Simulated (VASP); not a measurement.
Input of a VASP 6.6.1 run:

POSCAR

```
TaTlS2
1.0
    0.0024502400     -0.0023700500      6.1559667800
    3.8651961100     -3.8622063200      3.0810083300
    3.8628874300      3.8623478900     -3.0779334000
Tl Ta S
2 2 4
Direct
    0.2559200000      0.9962720000      0.0069630000
    0.7491340000      0.0006860000      0.9936180000
    0.7572990000      0.4959160000      0.5014310000
    0.2532660000      0.5001530000      0.4979400000
    0.6618080000      0.4998020000      0.8251840000
    0.1541140000      0.1812960000      0.5023210000
    0.3431270000      0.4978240000      0.1819930000
    0.8582760000      0.8079900000      0.5080320000
```

INCAR.step1

```
SYSTEM = TaTlS2
PREC = Accurate
ENCUT = 520
ISMEAR = -1
SIGMA = 0.1
LREAL = .False.
LASPH = .True.
NELM = 100
NBANDS = 46
GGA = PE
ALGO = Normal
EDIFF = 1E-4
LWAVE = .True.
LCHARG = .False.
```

File INCAR.step2:

```
SYSTEM = TaTlS2
PREC = Accurate
ENCUT = 520
EDIFF = 1E-7
ISMEAR = -1
SIGMA = 0.1
LREAL = .False.
LASPH = .True.
NELM = 100
ALGO = Normal
ISIF = 2
LWAVE = .False.
LCHARG = .True.
METAGGA = R2SCAN
LMIXTAU = .True.
LELF = .True.
LVHAR = .True.
NBANDS = 46
ISTART = 1
```

KPOINTS

```
Automatic mesh
0
Gamma
  4 4 4
  0 0.5 0.5
```

Potentials or basis: VASP PAW PBE potentials, release 64 (Tl_d, Ta_pv, S).

The run is started by

```sh
$ cat potpaw_PBE.64/Tl_d/POTCAR potpaw_PBE.64/Ta_pv/POTCAR potpaw_PBE.64/S/POTCAR > POTCAR
$ cp INCAR.step1 INCAR
$ mpirun -np 1 vasp_std > vasp.out
$ cp INCAR.step2 INCAR
$ mpirun -np 1 vasp_std > vasp.out
```

Question: Estimate the largest force.

Answer: 1.983 eV/Å.

Question: Estimate the pressure.

Answer: 6.6 GPa.

Question: Estimate the band gap on the k mesh.

Answer: Zero (bands 36 and 37 overlap by 0.21 eV).

Forces in eV/Å, atoms in the order of the input:
```
Tl   0.046  0.033  0.070
Tl   0.001  0.006 -0.066
Ta   0.651 -0.224 -1.029
Ta  -0.471  1.229  0.152
S    0.207  0.221  0.188
S   -0.989  0.907  0.884
S   -0.734 -0.760  0.325
S    1.289 -1.412 -0.526
```

Caveat: the cell stands under pressure; the PAW data sets were made with another functional, which shifts forces and pressure a little; spin-orbit coupling is left out, which moves the levels of the heavy elements.

Cost: the r2SCAN single point behind this (8 atoms in its input) took 12 min of wall time on one MPI rank of Intel Xeon Platinum 8488C (Sapphire Rapids). The host was shared with other jobs, which can slow a run.
